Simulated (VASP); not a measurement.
**Sb: relaxation of the atoms with PBE+D3(BJ)**

The system is Sb, a slab with vacuum.

```xyz
4
Lattice="4.0687 0.0000 0.0000 -2.0343 3.5236 0.0000 0.0000 0.0000 20.8000" Properties=species:S:1:pos:R:3 pbc="T T T"
Sb    0.0000    2.3491    6.1500
Sb    2.0343    1.1745    4.5000
Sb    2.0343    1.1745   11.9000
Sb    0.0000    2.3491   10.2500
```

- Program: VASP 6.6.1
- Task: relaxation of the atoms
- Functional: PBE
- Dispersion: D3(BJ)
- Potentials or basis: VASP PAW PBE potentials, release 64 (Sb)
- Cutoff: 520 eV
- k mesh: 9 × 9 × 1
- Occupations: gaussian, width 0.05 eV
- Spin: no spin polarisation
- Dipole correction: yes
- Atoms held fixed (from 0): [1]
- Further INCAR settings: ALGO = Normal; EDIFF = 1e-06; IBRION = 2; EDIFFG = -0.003; NSW = 40
- Atoms held along some axes (from 0): atom 0 along a and b; atom 2 along a and b; atom 3 along a and b

```yaml
Energy_gained_by_relaxing: 0.4 meV/atom
Ionic_steps: 14
Band_gap_on_the_k_mesh: 0.87 eV (least direct gap 1.44 eV)
Dispersion_energy_per_atom: -0.284 eV
```

The path:
| step | energy change (eV) | largest force on free atoms (eV/Å) | pressure (GPa) |
| --- | --- | --- | --- |
| 1 | 0.0000 | 0.1082 | 0.06 |
| 2 | -0.0010 | 0.0578 | -0.02 |
| 3 | -0.0010 | 0.0391 | -0.05 |
| 4 | -0.0010 | 0.0403 | -0.05 |
| 5 | -0.0011 | 0.0168 | -0.05 |
| 6 | -0.0011 | 0.0063 | -0.06 |
| 7 | -0.0011 | 0.0063 | -0.06 |
| 8 | -0.0012 | 0.0064 | -0.06 |
| 9 | -0.0012 | 0.0067 | -0.06 |
| 10 | -0.0012 | 0.0072 | -0.05 |
| 11 | -0.0012 | 0.0081 | -0.05 |
| 12 | -0.0013 | 0.0100 | -0.04 |
| 13 | -0.0014 | 0.0134 | -0.03 |
| 14 | -0.0014 | 0.0028 | -0.04 |

Final structure:
```yaml
crystal:
  lattice:
    - [4.06868, 0.00000, 0.00000]
    - [-2.03434, 3.52358, 0.00000]
    - [0.00000, 0.00000, 20.80003]
  atoms:
    - { symbol: Sb, position: [0.33333, 0.66667, 0.29617] }
    - { symbol: Sb, position: [0.66667, 0.33333, 0.21635] }
    - { symbol: Sb, position: [0.66667, 0.33333, 0.57057] }
    - { symbol: Sb, position: [0.33333, 0.66667, 0.49074] }
```

Levels at points of the mesh, in eV from the valence-band top:
```csv
k point,band 8,band 9,band 10,band 11,band 12,band 13
"(0.00, 0.00, 0.00)",-0.05,0.00,0.00,1.48,1.92,2.69
```

Run time: 5.6 min on 1 thread of Intel Xeon 8481C, with other jobs on the host, peak memory 0.4 GiB.

Caveat: spin-orbit coupling is left out, which moves the levels of the heavy elements.
